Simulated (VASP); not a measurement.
# KNbO3 (Pm-3m) in VASP: single point with PBE

Aim: the single point of KNbO3 with PBE.

Program: VASP 6.6.1. These are calculated values, not measurements. Logs are shortened: lines on timing, memory, paths and dates and some standing lists are left out, and cuts for length are marked.

## 1. The cell of the first run

It takes space group Pm-3m (No. 221, cubic). Conventional cell: a = 4.029 Å, b = 4.029 Å, c = 4.029 Å, α = 90.00°, β = 90.00°, γ = 90.00°. K (site symmetry m-3m) has 12 O at 2.85 Å and 8 Nb at 3.49 Å within 3.8 Å. Within 2.7 Å of Nb (site symmetry m-3m) lie 6 O at 2.01 Å. O (site symmetry 4/mmm) has 2 Nb at 2.01 Å within 2.7 Å. Within 2.7 Å of O (site symmetry 4/mmm) lie 2 Nb at 2.01 Å.

## 2. Single point, PBE

Contents of INCAR:

```
PREC = Accurate ; ENCUT = 600
EDIFF = 1E-6 ; ISMEAR = 0
SIGMA = 0.02 ; LREAL = F
LASPH = T ; NELM = 120
ALGO = Normal ; ISIF = 2
LWAVE = F ; LCHARG = F
GGA = PE ; NBANDS = 96
GGA_COMPAT = F
```

Contents of KPOINTS:

```
Automatic mesh
0
Gamma
  2 2 3
  0.5 0.5 0
```

Contents of POSCAR:

```
KNbO3
1.0
    8.0583660000      0.0000000000      0.0000000000
    0.0000000000      8.0583660000      0.0000000000
    0.0000000000      0.0000000000      4.0291830000
K Nb O
4 4 12
Direct
    0.0000000000      0.0000000000      0.0000000000
    0.0000000000      0.5000000000      0.0000000000
    0.5000000000      0.0000000000      0.0000000000
    0.5000000000      0.5000000000      0.0000000000
    0.2500000000      0.2500000000      0.5000000000
    0.2500000000      0.7500000000      0.5000000000
    0.7500000000      0.2500000000      0.5000000000
    0.7500000000      0.7500000000      0.5000000000
    0.0000000000      0.2500000000      0.5000000000
    0.2500000000      0.0000000000      0.5000000000
    0.2500000000      0.2500000000      0.0000000000
    0.0000000000      0.7500000000      0.5000000000
    0.2500000000      0.5000000000      0.5000000000
    0.2500000000      0.7500000000      0.0000000000
    0.5000000000      0.2500000000      0.5000000000
    0.7500000000      0.0000000000      0.5000000000
    0.7500000000      0.2500000000      0.0000000000
    0.5000000000      0.7500000000      0.5000000000
    0.7500000000      0.5000000000      0.5000000000
    0.7500000000      0.7500000000      0.0000000000
```

Potentials or basis: VASP PAW PBE potentials, release 64 (K_sv, Nb_sv, O).

Run with:

```sh
cat potpaw_PBE.64/K_sv/POTCAR potpaw_PBE.64/Nb_sv/POTCAR potpaw_PBE.64/O/POTCAR > POTCAR
mpirun -np 1 vasp_std > vasp.out
```

OUTCAR:

```text
PREC = Accurate
   ENCUT = 600
   EDIFF = 1E-6
   ISMEAR = 0
   LREAL = F
   LASPH = T
   NELM = 120
   ISIF = 2
   GGA = PE

 ion  position               nearest neighbor table
   1  0.000  0.000  0.000-   9 2.85  10 2.85  11 2.85  12 2.85  14 2.85  16 2.85  17 2.85  20 2.85
                             9 2.85  10 2.85  12 2.85  16 2.85
   2  0.000  0.500  0.000-   9 2.85  11 2.85  12 2.85  13 2.85  14 2.85  17 2.85  19 2.85  20 2.85
                             9 2.85  12 2.85  13 2.85  19 2.85
   3  0.500  0.000  0.000-  10 2.85  11 2.85  14 2.85  15 2.85  16 2.85  17 2.85  18 2.85  20 2.85
                            10 2.85  15 2.85  16 2.85  18 2.85
   4  0.500  0.500  0.000-  11 2.85  13 2.85  14 2.85  15 2.85  17 2.85  18 2.85  19 2.85  20 2.85
                            13 2.85  15 2.85  18 2.85  19 2.85
   5  0.250  0.250  0.500-   9 2.01  10 2.01  11 2.01  13 2.01  15 2.01  11 2.01
   6  0.250  0.750  0.500-  10 2.01  12 2.01  13 2.01  14 2.01  18 2.01  14 2.01
   7  0.750  0.250  0.500-   9 2.01  15 2.01  16 2.01  17 2.01  19 2.01  17 2.01
   8  0.750  0.750  0.500-  12 2.01  16 2.01  18 2.01  19 2.01  20 2.01  20 2.01
   9  0.000  0.250  0.500-   5 2.01   7 2.01   1 2.85   2 2.85   1 2.85   2 2.85
  10  0.250  0.000  0.500-   5 2.01   6 2.01   1 2.85   3 2.85   1 2.85   3 2.85
[... 8 lines left out ...]
  19  0.750  0.500  0.500-   7 2.01   8 2.01   2 2.85   4 2.85   2 2.85   4 2.85
  20  0.750  0.750  0.000-   8 2.01   8 2.01   3 2.85   4 2.85   1 2.85   2 2.85

  LATTYP: Found a simple tetragonal cell.
 ALAT       =     8.0583660000
 C/A-ratio  =     0.5000000000

  Lattice vectors:

 A1 = (   8.0583660000,   0.0000000000,   0.0000000000)
 A2 = (   0.0000000000,   8.0583660000,   0.0000000000)
 A3 = (   0.0000000000,   0.0000000000,   4.0291830000)

Analysis of symmetry for initial positions (statically):
=====================================================================
 Subroutine PRICEL returns following result:

  LATTYP: Found a simple cubic cell.
 ALAT       =     4.0291830000

  Lattice vectors:

 A1 = (   4.0291830000,   0.0000000000,   0.0000000000)
 A2 = (   0.0000000000,   4.0291830000,   0.0000000000)
 A3 = (   0.0000000000,   0.0000000000,   4.0291830000)

   4 primitive cells build up your supercell.

 Routine SETGRP: Setting up the symmetry group for a
 simple tetragonal supercell.

 Subroutine GETGRP returns: Found 16 space group operations
 (whereof 16 operations were pure point group operations)
 out of a pool of 16 trial point group operations.

The static configuration has the point symmetry D_4h.

Analysis of symmetry for dynamics (positions and initial velocities):
=====================================================================
 Subroutine PRICEL returns following result:

  LATTYP: Found a simple cubic cell.
 ALAT       =     4.0291830000

  Lattice vectors:

 A1 = (   4.0291830000,   0.0000000000,   0.0000000000)
 A2 = (   0.0000000000,   4.0291830000,   0.0000000000)
 A3 = (   0.0000000000,   0.0000000000,   4.0291830000)

   4 primitive cells build up your supercell.

 Routine SETGRP: Setting up the symmetry group for a
 simple tetragonal supercell.

 Subroutine GETGRP returns: Found 16 space group operations
 (whereof 16 operations were pure point group operations)
 out of a pool of 16 trial point group operations.

The dynamic configuration has the point symmetry D_4h.

 Subroutine INISYM returns: Found 16 space group operations
 (whereof 16 operations are pure point group operations),
 and found     4 'primitive' translations

----------------------------------------------------------------------------------------

                                     Primitive cell

  volume of cell :      65.4110

  direct lattice vectors                    reciprocal lattice vectors
     4.029183000  0.000000000  0.000000000     0.248189273  0.000000000  0.000000000
     0.000000000  4.029183000  0.000000000     0.000000000  0.248189273  0.000000000
     0.000000000  0.000000000  4.029183000     0.000000000  0.000000000  0.248189273

  length of vectors
     4.029183000  4.029183000  4.029183000     0.248189273  0.248189273  0.248189273

  position of ions in fractional coordinates (direct lattice)
     0.000000000  0.000000000  0.000000000
     0.500000000  0.500000000  0.500000000
     0.000000000  0.500000000  0.500000000
     0.500000000  0.000000000  0.500000000
     0.500000000  0.500000000  0.000000000

  ion indices of the primitive-cell ions
   primitive index   ion index
                 1           1
                 2           5
                 3           9
                 4          10
                 5          11

----------------------------------------------------------------------------------------

 KPOINTS: Automatic mesh

Automatic generation of k-mesh.
 Grid dimensions read from file:
 generate k-points for:    2    2    3

 Generating k-lattice:

  Cartesian coordinates                     Fractional coordinates (reciprocal lattice)
     0.062047318  0.000000000  0.000000000     0.500000000  0.000000000  0.000000000
     0.000000000  0.062047318  0.000000000     0.000000000  0.500000000  0.000000000
     0.000000000  0.000000000  0.082729758     0.000000000  0.000000000  0.333333333

  Length of vectors
     0.062047318  0.062047318  0.082729758

  Shift w.r.t. Gamma in fractional coordinates (k-lattice)
     0.500000000  0.500000000  0.000000000

 Subroutine IBZKPT returns following result:
 ===========================================

 Found      2 irreducible k-points:

 Following reciprocal coordinates:
            Coordinates               Weight
  0.250000  0.250000  0.000000      4.000000
  0.250000  0.250000  0.333333      8.000000
   k-points           NKPTS =      2   k-points in BZ     NKDIM =      2   number of bands    NBANDS=     96
   number of dos      NEDOS =    301   number of ions     NIONS =     20
   total plane-waves  NPLWV = 131072
   dimension x,y,z NGX =    64 NGY =   64 NGZ =   32
   dimension x,y,z NGXF=   128 NGYF=  128 NGZF=   64
   ions per type =               4   4  12
   NGX,Y,Z   is equivalent  to a cutoff of  13.20, 13.20, 13.20 a.u.
   NGXF,Y,Z  is equivalent  to a cutoff of  26.41, 26.41, 26.41 a.u.
 SYSTEM =  unknown system
   PREC   = accura    normal or accurate (medium, high low for compatibility)
   ISTART =      0    job   : 0-new  1-cont  2-samecut
   ICHARG =      2    charge: 1-file 2-atom 10-const
   ISPIN  =      1    spin polarized calculation?
   LNONCOLLINEAR =      F non collinear calculations
   LSORBIT =      F    spin-orbit coupling
   LASPH  =      T    aspherical Exc in radial PAW
   ENCUT  =  600.0 eV  44.10 Ry    6.64 a.u.  16.09 16.09  8.05*2*pi/ulx,y,z
   NELM   =    120;   NELMIN=  2; NELMDL= -5     # of ELM steps
   EDIFF  = 0.1E-05   stopping-criterion for ELM
   LREAL  =      F    real-space projection
   EDIFFG = 0.1E-04   stopping-criterion for IOM
   NSW    =      0    number of steps for IOM
   IBRION =     -1    ionic relax: 0-MD 1-quasi-New 2-CG
   NFREE  =      0    steps in history (QN), initial steepest desc. (CG)
   ISIF   =      2    stress and relaxation
   ISYM   =      2    0-nonsym 1-usesym 2-fastsym
   POTIM  = 0.5000    time-step for ionic-motion
   TEBEG  =    0.0;   TEEND  =   0.0 temperature during run
   PSTRESS=    0.0 pullay stress
   NELECT =     160.0000    total number of electrons
   NUPDOWN=      -1.0000    fix difference up-down
   EMIN   =  10.00;   EMAX   =-10.00  energy-range for DOS
   EFERMI =   0.00;   METHOD = LEGACY
   ISMEAR =     0;   SIGMA  =   0.02  broadening in eV -4-tet -1-fermi 0-gaus
   EFERMI_NEDOS =   21; number of points for ismear=-14 and -15
   IALGO  =     38    algorithm
   IMIX   =      4    mixing-type and parameters
     AMIX     =   0.40;   BMIX     =  1.00
     AMIX_MAG =   1.60;   BMIX_MAG =  1.00
  volume/ion in A,a.u.               =      13.08        88.28
  Fermi-wavevector in a.u.,A,eV,Ry     =   1.389562  2.625891 26.271241  1.930882
  Thomas-Fermi vector in A             =   2.513581
   LORBIT       =      0    0 simple, 1 ext, 2 COOP (PROOUT), +10 PAW based schemes
   GGA     = PE    functional components
   LHFCALC =     F    Hartree Fock is set to
   AEXX    =    0.0000 exact exchange contribution
   IVDW    =     0    specifies the selected vdW correction
   LEPSILON=     F    determine dielectric tensor
   LRPA    =     F    only Hartree local field effects (RPA)
 non-spin polarized calculation
 Gauss-broadening in eV      SIGMA  =   0.02
  energy-cutoff  :      600.00
  volume of cell :      261.64
 maximum number of plane-waves:      8740
 NGX is ok and might be reduce to    64

 number of electron     160.0000044 magnetization

 Free energy of the ion-electron system (eV)
  ---------------------------------------------------
  ext. energy  EPLUGINS =         0.00000000
  ---------------------------------------------------
  free energy    TOTEN  =      -155.25391507 eV

  energy without entropy =     -155.25391507  energy(sigma->0) =     -155.25391507

 E-fermi :   3.0973     XC(G=0): -10.6856

 val. band max:        2.9379653987   @ k =   0.2500   0.2500   0.3333
 cond. band min:       5.0718925322   @ k =   0.2500   0.2500   0.0000
 fundamental gap:      2.1339271335
 Fermi energy:         3.0973253427

 k-point     1 :       0.2500    0.2500    0.0000
  band No.  band energies     occupation
      1     -51.8993      2.00000
      2     -51.8979      2.00000
      3     -51.8979      2.00000
      4     -51.8964      2.00000
      5     -28.0394      2.00000
      6     -28.0394      2.00000
[... 84 lines left out ...]
     91       6.9488      0.00000
     92       7.7695      0.00000

 k-point     2 :       0.2500    0.2500    0.3333
  band No.  band energies     occupation
      1     -51.8978      2.00000
      2     -51.8963      2.00000
      3     -51.8963      2.00000
      4     -51.8948      2.00000
      5     -28.0348      2.00000
      6     -28.0348      2.00000
[... 84 lines left out ...]
     91       7.7310      0.00000
     92       7.8496      0.00000
 [bands above 92 left out]

------------------------ aborting loop because EDIFF is reached ----------------------------------------

  FORCE on cell =-STRESS in cart. coord.  units (eV):
  Direction    XX          YY          ZZ          XY          YZ          ZX
  --------------------------------------------------------------------------------------
  -------------------------------------------------------------------------------------
  Total       -1.1419078     -1.1419078     -0.5696482      0.0000000     -0.0000000      0.0000000
  in kB       -6.9924705     -6.9924705     -3.4882396      0.0000000     -0.0000000      0.0000000
  external PRESSURE =      -5.8243935 kB  Pullay stress =       0.0000000 kB

 VOLUME and BASIS-vectors are now :
 -----------------------------------------------------------------------------
  energy-cutoff  :      600.00
  volume of cell :      261.64
      direct lattice vectors                 reciprocal lattice vectors
     8.058366000  0.000000000  0.000000000     0.124094637  0.000000000  0.000000000
     0.000000000  8.058366000  0.000000000     0.000000000  0.124094637  0.000000000
     0.000000000  0.000000000  4.029183000     0.000000000  0.000000000  0.248189273

 POSITION                                       TOTAL-FORCE (eV/Angst)
 -----------------------------------------------------------------------------------
      0.00000      0.00000      0.00000        -0.000000      0.000000      0.000000
      0.00000      4.02918      0.00000        -0.000000      0.000000     -0.000000
      4.02918      0.00000      0.00000         0.000000      0.000000     -0.000000
      4.02918      4.02918      0.00000        -0.000000      0.000000      0.000000
      2.01459      2.01459      2.01459         0.000000      0.000000      0.000000
      2.01459      6.04377      2.01459         0.000000     -0.000000     -0.000000
[... 12 lines left out ...]
      6.04377      4.02918      2.01459        -0.000000      0.000000      0.000000
      6.04377      6.04377      0.00000         0.000000     -0.000000     -0.000000
 -----------------------------------------------------------------------------------
    total drift:                                0.000000      0.000000      0.000000

  FREE ENERGIE OF THE ION-ELECTRON SYSTEM (eV)
  ---------------------------------------------------
  free  energy   TOTEN  =      -155.2539150669 eV

  energy  without entropy=     -155.2539150669  energy(sigma->0) =     -155.25391507
```

Wall time 89 s (1 thread of Intel Xeon Platinum 8375C at 2.90GHz (Ice Lake), shared host); peak memory 0.37 GiB.

What came out:

```
Free energy            : -155.2539 eV
Pressure               : -0.6 GPa
Band gap on the k mesh : 2.13 eV
```

Caveat: the k points lie up to 0.52 Å⁻¹ apart; a shifted mesh leaves out Γ, where band edges can lie.
